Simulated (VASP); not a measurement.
Wanted: the native input for a VASP 6.6.1 run.

```yaml
Task: single point
Functional: LDA
Potentials_or_basis: VASP PAW LDA potentials, release 64 (Si)
Cutoff: 520 eV
k_mesh: 12 × 12 × 12
Occupations: gaussian, width 0.15 eV
Spin: no spin polarisation
Dipole_correction: no
Further_INCAR_settings: ALGO = Normal; EDIFF = 1e-06; NBANDS = 26
```

The structure of Si lies in POSCAR:

```
Si
1.0
    4.6594203132      2.6901175721      1.8589531703
   -4.6594203132      2.6901175721      1.8589531703
    0.0000000000     -5.3802351441      1.8589531703
Si
8
Direct
    0.0222754768      0.7115080424      0.5226613426
    0.9761878384      0.2686846270      0.4717858144
    0.7290120892      0.7290120892      0.7290120892
    0.2686846270      0.4717858144      0.9761878384
    0.4717858144      0.9761878384      0.2686846270
    0.7115080424      0.5226613426      0.0222754768
    0.2978847690      0.2978847690      0.2978847690
    0.5226613426      0.0222754768      0.7115080424
```

This cell differs from its parent crystal: atoms displaced along a vibrational mode.

These files were run (other wordings do the same):

INCAR

```
SYSTEM = Si
ALGO = Normal
EDIFF = 1E-6
ENCUT = 520
ISIF = 2
ISMEAR = 0
LASPH = .True.
LCHARG = .True.
LELF = .True.
LREAL = .False.
LVHAR = .True.
LWAVE = .False.
NBANDS = 26
NELM = 100
PREC = Accurate
SIGMA = 0.15
```

KPOINTS

```
k-points
0
Gamma
  12 12 12
  0 0 0
```

Potentials or basis: VASP PAW LDA potentials, release 64 (Si).

Launch:

```sh
$ cat potpaw_LDA.64/Si/POTCAR > POTCAR
$ mpirun -np 1 vasp_std > vasp.out
```

Results of the run:

- Pressure: -0.1 GPa
- Largest force: 0.135 eV/Å
- Band gap on the k mesh: zero (bands 16 and 17 overlap by 0.35 eV)

Caveat: the cell differs from its parent crystal (atoms displaced along a vibrational mode); semilocal functionals underestimate gaps, and a narrow one can read as zero.

Run time: 6.9 min on 1 thread of Intel(R) Xeon(R) 6975P-C (Granite Rapids) (shared host), peak memory 0.72 GiB.
